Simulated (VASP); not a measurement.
A run of VASP 6.6.1:

Contents of INCAR:

```
ALGO = Normal ; EDIFF = 1E-6
EDIFFG = -0.08 ; ENCUT = 520
GGA = PE ; IBRION = 2
ISIF = 2 ; ISMEAR = -1
ISPIN = 2 ; LASPH = True
LCHARG = False ; LORBIT = 11
LREAL = Auto ; LWAVE = False
MAGMOM = 0 0 0 0 0 0 0 0 0 0 0 0 0 0 0 0 0 0 1 ; NELM = 150
NSW = 45 ; PREC = Accurate
SIGMA = 0.02
```

File KPOINTS:

```
k-points
0
Gamma
  2 2 1
```

Contents of POSCAR:

```
C18O
1.0
    7.3980000000      0.0000000000      0.0000000000
   -3.6990000000      6.4068560000      0.0000000000
    0.0000000000      0.0000000000     11.0000000000
C O
18 1
Direct
    0.0000000000      0.0000000000      0.0909091000
    0.2222222000      0.1111111000      0.0909091000
    0.0000000000      0.3333333000      0.0909091000
    0.2222222000      0.4444444000      0.0909091000
    0.0000000000      0.6666667000      0.0909091000
    0.2222222000      0.7777778000      0.0909091000
    0.3333333000      0.0000000000      0.0909091000
    0.5555556000      0.1111111000      0.0909091000
    0.3333333000      0.3333333000      0.0909091000
    0.5555556000      0.4444444000      0.0909091000
    0.3333333000      0.6666667000      0.0909091000
    0.5555556000      0.7777778000      0.0909091000
    0.6666667000      0.0000000000      0.0909091000
    0.8888889000      0.1111111000      0.0909091000
    0.6666667000      0.3333333000      0.0909091000
    0.8888889000      0.4444444000      0.0909091000
    0.6666667000      0.6666667000      0.0909091000
    0.8888889000      0.7777778000      0.0909091000
    0.3086046000      0.3071266000      0.2209091000
```

Potentials or basis: VASP PAW PBE potentials, release 64 (C, O).

Command:

```sh
$ cat potpaw_PBE.64/C/POTCAR potpaw_PBE.64/O/POTCAR > POTCAR
$ mpirun -np 4 vasp_std > vasp.out
```

Hardware: 4 MPI ranks on Intel(R) Xeon(R) 6975P-C (Granite Rapids), on a shared host.

Q: Estimate the wall time of this run.

A: Wall time 23 min on 4 MPI ranks on Intel(R) Xeon(R) 6975P-C (Granite Rapids), on a shared host, peak memory 0.32 GiB a rank. Counts: scf iterations 442, k points 4, ion steps 37.
